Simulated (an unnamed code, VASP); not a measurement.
**Two plane-wave programs on Al3InAs4**

```
CELL_PARAMETERS angstrom
-2.91865 2.91865 5.82845
2.91865 -2.91865 5.82845
2.91865 2.91865 -5.82845
ATOMIC_POSITIONS crystal
Al 0.75000 0.25000 0.50000
Al 0.50000 0.50000 0.00000
Al 0.25000 0.75000 0.50000
In 0.00000 0.00000 0.00000
As 0.86706 0.39400 0.00000
As 0.60600 0.60600 0.47305
As 0.39400 0.86706 0.00000
As 0.13294 0.13294 0.52695
```

Alike in both runs: task single point; functional PBE; k mesh 8 × 8 × 8; occupations gaussian, width 0.02 eV; no spin polarisation.

|  | VASP | unnamed code |
| --- | --- | --- |
| version | VASP 6.6.1 | unnamed code |
| potentials or method | VASP PAW PBE potentials, release 64 (Al, In_d, As) | scalar-relativistic, plane waves, PAW |
| plane-wave cutoff (eV) | 520 | 420 |
| valence electrons in the cell | 42 | 82 |

```csv
,VASP,unnamed code,unnamed code less VASP
gap on the k mesh at the Fermi level (eV),1.15,1.15,-0.004
least direct gap on the mesh (eV),1.15,1.15,-0.004
```

VASP's potentials hold 42 valence electrons a cell and the unnamed code's 82, so a difference there can come from the potentials and not from the codes.

Time and hardware:

- unnamed code: 29 s of wall time on 4 threads of an Arm Neoverse V1, started by `dft run input.yaml --threads 4 --pin off --max-ram 8192MiB --backend cpu --events-out ev --progress --plain --runs-dir out`.

Each run was timed once on a shared host, so it is rough. A time includes anything else that the run computed. The unnamed code was a development build.
